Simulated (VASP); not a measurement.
# Ru (P6_3/mmc) in VASP: single point with PBEsol

Aim: the single point of Ru with PBEsol.

Everything below comes from runs of VASP 6.6.1. Logs are shortened: lines on timing, memory, paths and dates and some standing lists are left out, and cuts for length are marked.

## Step 1: The cell of the first run

It takes space group P6_3/mmc (No. 194, hexagonal). The conventional cell has a = 2.690 Å, b = 2.690 Å, c = 4.252 Å, α = 90.00°, β = 90.00°, γ = 120.00°. Within 3.5 Å of Ru (site symmetry -6m2) lie 12 Ru at 2.63 to 2.69 Å.

## Step 2: Single point, PBEsol

INCAR reads:

```
SYSTEM = Ru
  ALGO = Normal
  EDIFF = 1E-6
  ENCUT = 500
  GGA = PS
  GGA_COMPAT = .FALSE.
  ISIF = 2
  ISMEAR = 0
  LASPH = .TRUE.
  LCHARG = .FALSE.
  LREAL = .FALSE.
  LWAVE = .FALSE.
  NBANDS = 21
  NELM = 120
  PREC = Accurate
  SIGMA = 0.1
```

KPOINTS reads:

```
k-points
0
G
  18 18 10
  0 0 0
```

POSCAR reads:

```
Ru
1.0
    2.6895841519      0.0000000000      0.0000000000
   -1.3447920760      2.3292482012      0.0000000000
    0.0000000000      0.0000000000      4.2523530874
Ru
2
Direct
    0.3333333333      0.6666666667      0.2500000000
    0.6666666667      0.3333333333      0.7500000000
```

Potentials or basis: VASP PAW PBE potentials, release 64 (Ru_pv).

Started as:

```bash
$ cat potpaw_PBE.64/Ru_pv/POTCAR > POTCAR
$ mpirun -np 1 vasp_std > vasp.out
```

OUTCAR:

```text
SYSTEM = Ru
   EDIFF = 1E-6
   ENCUT = 500
   GGA = PS
   ISIF = 2
   ISMEAR = 0
   LASPH = .TRUE.
   LREAL = .FALSE.
   NELM = 120
   PREC = Accurate

 ion  position               nearest neighbor table
   1  0.333  0.667  0.250-   2 2.63   2 2.63   2 2.63   2 2.63   2 2.63   2 2.63
   2  0.667  0.333  0.750-   1 2.63   1 2.63   1 2.63   1 2.63   1 2.63   1 2.63

  LATTYP: Found a hexagonal cell.
 ALAT       =     2.6895841519
 C/A-ratio  =     1.5810448185

  Lattice vectors:

 A1 = (   2.6895841519,   0.0000000000,   0.0000000000)
 A2 = (  -1.3447920760,   2.3292482012,   0.0000000000)
 A3 = (   0.0000000000,   0.0000000000,   4.2523530874)

Analysis of symmetry for initial positions (statically):
=====================================================================
 Subroutine PRICEL returns:
 Original cell was already a primitive cell.

 Routine SETGRP: Setting up the symmetry group for a
 hexagonal supercell.

 Subroutine GETGRP returns: Found 24 space group operations
 (whereof 12 operations were pure point group operations)
 out of a pool of 24 trial point group operations.

The static configuration has the point symmetry D_3d.
 The point group associated with its full space group is D_6h.

Analysis of symmetry for dynamics (positions and initial velocities):
=====================================================================
 Subroutine PRICEL returns:
 Original cell was already a primitive cell.

 Routine SETGRP: Setting up the symmetry group for a
 hexagonal supercell.

 Subroutine GETGRP returns: Found 24 space group operations
 (whereof 12 operations were pure point group operations)
 out of a pool of 24 trial point group operations.

The dynamic configuration has the point symmetry D_3d.
 The point group associated with its full space group is D_6h.

 Subroutine INISYM returns: Found 24 space group operations
 (whereof 12 operations are pure point group operations),
 and found     1 'primitive' translations

----------------------------------------------------------------------------------------

                                     Primitive cell

  volume of cell :      26.6398

  direct lattice vectors                    reciprocal lattice vectors
     2.689584152  0.000000000  0.000000000     0.371804689  0.214661537  0.000000000
    -1.344792076  2.329248201  0.000000000     0.000000000  0.429323075  0.000000000
     0.000000000  0.000000000  4.252353087     0.000000000  0.000000000  0.235163915

  length of vectors
     2.689584152  2.689584152  4.252353087     0.429323075  0.429323075  0.235163915

  position of ions in fractional coordinates (direct lattice)
     0.333333333  0.666666667  0.250000000
     0.666666667  0.333333333  0.750000000

  ion indices of the primitive-cell ions
   primitive index   ion index
                 1           1
                 2           2

----------------------------------------------------------------------------------------

 KPOINTS: k-points

Automatic generation of k-mesh.
 Grid dimensions read from file:
 generate k-points for:   18   18   10

 Generating k-lattice:

  Cartesian coordinates                     Fractional coordinates (reciprocal lattice)
     0.020655816  0.011925641  0.000000000     0.055555556  0.000000000  0.000000000
     0.000000000  0.023851282  0.000000000     0.000000000  0.055555556  0.000000000
     0.000000000  0.000000000  0.023516392     0.000000000  0.000000000  0.100000000

  Length of vectors
     0.023851282  0.023851282  0.023516392

  Shift w.r.t. Gamma in fractional coordinates (k-lattice)
     0.000000000  0.000000000  0.000000000

 Subroutine IBZKPT returns following result:
 ===========================================

 Found    222 irreducible k-points:

 Following reciprocal coordinates:
            Coordinates               Weight
  0.000000  0.000000  0.000000      1.000000
  0.055556  0.000000  0.000000      6.000000
  0.111111  0.000000  0.000000      6.000000
  0.166667  0.000000  0.000000      6.000000
  0.222222  0.000000  0.000000      6.000000
  0.277778  0.000000  0.000000      6.000000
[... 16 lines left out ...]
  0.333333  0.111111  0.000000     12.000000
  0.388889  0.111111  0.000000     12.000000
 [... further k-points ...]
   k-points           NKPTS =    222   k-points in BZ     NKDIM =    222   number of bands    NBANDS=     21
   number of dos      NEDOS =    301   number of ions     NIONS =      2
   total plane-waves  NPLWV =  12800
   dimension x,y,z NGX =    20 NGY =   20 NGZ =   32
   dimension x,y,z NGXF=    40 NGYF=   40 NGZF=   64
   ions per type =               2
   NGX,Y,Z   is equivalent  to a cutoff of  12.36, 12.36, 12.51 a.u.
   NGXF,Y,Z  is equivalent  to a cutoff of  24.72, 24.72, 25.02 a.u.
 SYSTEM =  Ru
   PREC   = accura    normal or accurate (medium, high low for compatibility)
   ISTART =      0    job   : 0-new  1-cont  2-samecut
   ICHARG =      2    charge: 1-file 2-atom 10-const
   ISPIN  =      1    spin polarized calculation?
   LNONCOLLINEAR =      F non collinear calculations
   LSORBIT =      F    spin-orbit coupling
   LASPH  =      T    aspherical Exc in radial PAW
   ENCUT  =  500.0 eV  36.75 Ry    6.06 a.u.   4.90  4.90  7.75*2*pi/ulx,y,z
   NELM   =    120;   NELMIN=  2; NELMDL= -5     # of ELM steps
   EDIFF  = 0.1E-05   stopping-criterion for ELM
   LREAL  =      F    real-space projection
   EDIFFG = 0.1E-04   stopping-criterion for IOM
   NSW    =      0    number of steps for IOM
   IBRION =     -1    ionic relax: 0-MD 1-quasi-New 2-CG
   NFREE  =      0    steps in history (QN), initial steepest desc. (CG)
   ISIF   =      2    stress and relaxation
   ISYM   =      2    0-nonsym 1-usesym 2-fastsym
   POTIM  = 0.5000    time-step for ionic-motion
   TEBEG  =    0.0;   TEEND  =   0.0 temperature during run
   PSTRESS=    0.0 pullay stress
   NELECT =      28.0000    total number of electrons
   NUPDOWN=      -1.0000    fix difference up-down
   EMIN   =  10.00;   EMAX   =-10.00  energy-range for DOS
   EFERMI =   0.00;   METHOD = LEGACY
   ISMEAR =     0;   SIGMA  =   0.10  broadening in eV -4-tet -1-fermi 0-gaus
   EFERMI_NEDOS =   21; number of points for ismear=-14 and -15
   IALGO  =     38    algorithm
   IMIX   =      4    mixing-type and parameters
     AMIX     =   0.40;   BMIX     =  1.00
     AMIX_MAG =   1.60;   BMIX_MAG =  1.00
  volume/ion in A,a.u.               =      13.32        89.89
  Fermi-wavevector in a.u.,A,eV,Ry     =   1.664501  3.145451 37.695813  2.770564
  Thomas-Fermi vector in A             =   2.751034
   LORBIT       =      0    0 simple, 1 ext, 2 COOP (PROOUT), +10 PAW based schemes
   GGA     = PS    functional components
   LHFCALC =     F    Hartree Fock is set to
   AEXX    =    0.0000 exact exchange contribution
   IVDW    =     0    specifies the selected vdW correction
   LEPSILON=     F    determine dielectric tensor
   LRPA    =     F    only Hartree local field effects (RPA)
 non-spin polarized calculation
 Gauss-broadening in eV      SIGMA  =   0.10
  energy-cutoff  :      500.00
  volume of cell :       26.64
 maximum number of plane-waves:       699
 NGX is ok and might be reduce to    20

 number of electron      27.9999997 magnetization

 Free energy of the ion-electron system (eV)
  ---------------------------------------------------
  ext. energy  EPLUGINS =         0.00000000
  ---------------------------------------------------
  free energy    TOTEN  =       -20.34497093 eV

  energy without entropy =      -20.33611798  energy(sigma->0) =      -20.34054445

 E-fermi :  13.0451     XC(G=0): -14.3991

 val. band max:       13.0451373680   @ k =   0.1667   0.1111   0.3000
 cond. band min:      13.0469502602   @ k =   0.4444   0.1111   0.5000
 fundamental gap:      0.0018128922
 Fermi energy:        13.0451496807

 k-point     1 :       0.0000    0.0000    0.0000
  band No.  band energies     occupation
      1     -30.6251      2.00000
      2     -29.6239      2.00000
      3     -29.6239      2.00000
      4     -29.4416      2.00000
      5     -29.4416      2.00000
      6     -29.3978      2.00000
[... 13 lines left out ...]
     20      23.3128      0.00000
     21      23.6186      0.00000

 k-point     2 :       0.0556    0.0000    0.0000
  band No.  band energies     occupation
      1     -30.6138      2.00000
      2     -29.6481      2.00000
      3     -29.6321      2.00000
      4     -29.4669      2.00000
      5     -29.4448      2.00000
      6     -29.4031      2.00000
[... 13 lines left out ...]
     20      23.3128      0.00000
     21      23.6032      0.00000

 k-point     3 :       0.1111    0.0000    0.0000
  band No.  band energies     occupation
      1     -30.5806      2.00000
      2     -29.7177      2.00000
      3     -29.6553      2.00000
      4     -29.5390      2.00000
      5     -29.4545      2.00000
      6     -29.4188      2.00000
[... 13 lines left out ...]
     20      23.3128      0.00000
     21      23.5539      0.00000

 k-point     4 :       0.1667    0.0000    0.0000
  band No.  band energies     occupation
      1     -30.5274      2.00000
      2     -29.8244      2.00000
      3     -29.6899      2.00000
      4     -29.6474      2.00000
      5     -29.4701      2.00000
      6     -29.4451      2.00000
[... 13 lines left out ...]
     20      23.3127      0.00000
     21      23.4750      0.00000

 k-point     5 :       0.2222    0.0000    0.0000
  band No.  band energies     occupation
      1     -30.4575      2.00000
      2     -29.9553      2.00000
      3     -29.7772      2.00000
      4     -29.7311      2.00000
      5     -29.4902      2.00000
      6     -29.4819      2.00000
[... 13 lines left out ...]
     20      23.3126      0.00000
     21      23.3990      0.00000

 k-point     6 :       0.2778    0.0000    0.0000
  band No.  band energies     occupation
      1     -30.3757      2.00000
      2     -30.0944      2.00000
      3     -29.9115      2.00000
      4     -29.7738      2.00000
      5     -29.5285      2.00000
      6     -29.5126      2.00000
[... 13 lines left out ...]
     20      23.3123      0.00000
     21      23.3555      0.00000

 k-point     7 :       0.3333    0.0000    0.0000
  band No.  band energies     occupation
      1     -30.2880      2.00000
      2     -30.2249      2.00000
      3     -30.0346      2.00000
      4     -29.8129      2.00000
      5     -29.5829      2.00000
      6     -29.5342      2.00000
[... 13 lines left out ...]
     20      23.3111      0.00000
     21      23.3231      0.00000
[... 291 lines left out ...]
      1     -30.4287      2.00000
      2     -29.9634      2.00000
      3     -29.8869      2.00000
      4     -29.7001      2.00000
      5     -29.5294      2.00000
      6     -29.4978      2.00000
[... 13 lines left out ...]
     20      23.3125      0.00000
     21      23.3954      0.00000

 k-point    21 :       0.2222    0.1111    0.0000
  band No.  band energies     occupation
      1     -30.3488      2.00000
      2     -30.0887      2.00000
      3     -29.9826      2.00000
      4     -29.7657      2.00000
      5     -29.5606      2.00000
      6     -29.5445      2.00000
[... 13 lines left out ...]
     20      23.3122      0.00000
     21      23.3707      0.00000

 k-point    22 :       0.2778    0.1111    0.0000
  band No.  band energies     occupation
      1     -30.2627      2.00000
      2     -30.2104      2.00000
      3     -30.0664      2.00000
      4     -29.8282      2.00000
      5     -29.5993      2.00000
      6     -29.5888      2.00000
[... 13 lines left out ...]
     20      23.3110      0.00000
     21      23.3372      0.00000

 k-point    23 :       0.3333    0.1111    0.0000
  band No.  band energies     occupation
      1     -30.3097      2.00000
      2     -30.1786      2.00000
      3     -30.1334      2.00000
      4     -29.8785      2.00000
      5     -29.6577      2.00000
      6     -29.6114      2.00000
[... 13 lines left out ...]
     20      23.3119      0.00000
     21      24.0111      0.00000

 k-point    24 :       0.3889    0.1111    0.0000
  band No.  band energies     occupation
      1     -30.3742      2.00000
      2     -30.1770      2.00000
      3     -30.1104      2.00000
      4     -29.9108      2.00000
      5     -29.7091      2.00000
      6     -29.6260      2.00000
[... 13 lines left out ...]
     20      23.3105      0.00000
     21      24.3441      0.00000

 [... further k-points ...]

------------------------ aborting loop because EDIFF is reached ----------------------------------------

  FORCE on cell =-STRESS in cart. coord.  units (eV):
  Direction    XX          YY          ZZ          XY          YZ          ZX
  --------------------------------------------------------------------------------------
  -------------------------------------------------------------------------------------
  Total       -0.0038069     -0.0038069     -0.0064901      0.0000000      0.0000000     -0.0000000
  in kB       -0.2289554     -0.2289554     -0.3903272      0.0000000      0.0000000     -0.0000000
  external PRESSURE =      -0.2827460 kB  Pullay stress =       0.0000000 kB

 VOLUME and BASIS-vectors are now :
 -----------------------------------------------------------------------------
  energy-cutoff  :      500.00
  volume of cell :       26.64
      direct lattice vectors                 reciprocal lattice vectors
     2.689584152  0.000000000  0.000000000     0.371804689  0.214661537  0.000000000
    -1.344792076  2.329248201  0.000000000     0.000000000  0.429323075  0.000000000
     0.000000000  0.000000000  4.252353087     0.000000000  0.000000000  0.235163915

 POSITION                                       TOTAL-FORCE (eV/Angst)
 -----------------------------------------------------------------------------------
     -0.00000      1.55283      1.06309         0.000000      0.000000      0.000000
      1.34479      0.77642      3.18926        -0.000000      0.000000      0.000000
 -----------------------------------------------------------------------------------
    total drift:                                0.000000     -0.000000      0.000000

  FREE ENERGIE OF THE ION-ELECTRON SYSTEM (eV)
  ---------------------------------------------------
  free  energy   TOTEN  =       -20.3449709263 eV

  energy  without entropy=      -20.3361179800  energy(sigma->0) =      -20.34054445
```

Wall time 80 s (1 thread of Intel Xeon 8481C, shared host); peak memory 0.21 GiB.

What came out:

| Property | Result |
| --- | --- |
| Free energy | -20.3450 eV |
| Pressure | 0.0 GPa |
| Band gap on the k mesh | zero (bands 14 and 15 overlap by 3.22 eV) |

Caveat: the PAW data sets were made with another functional, which shifts forces and pressure a little.
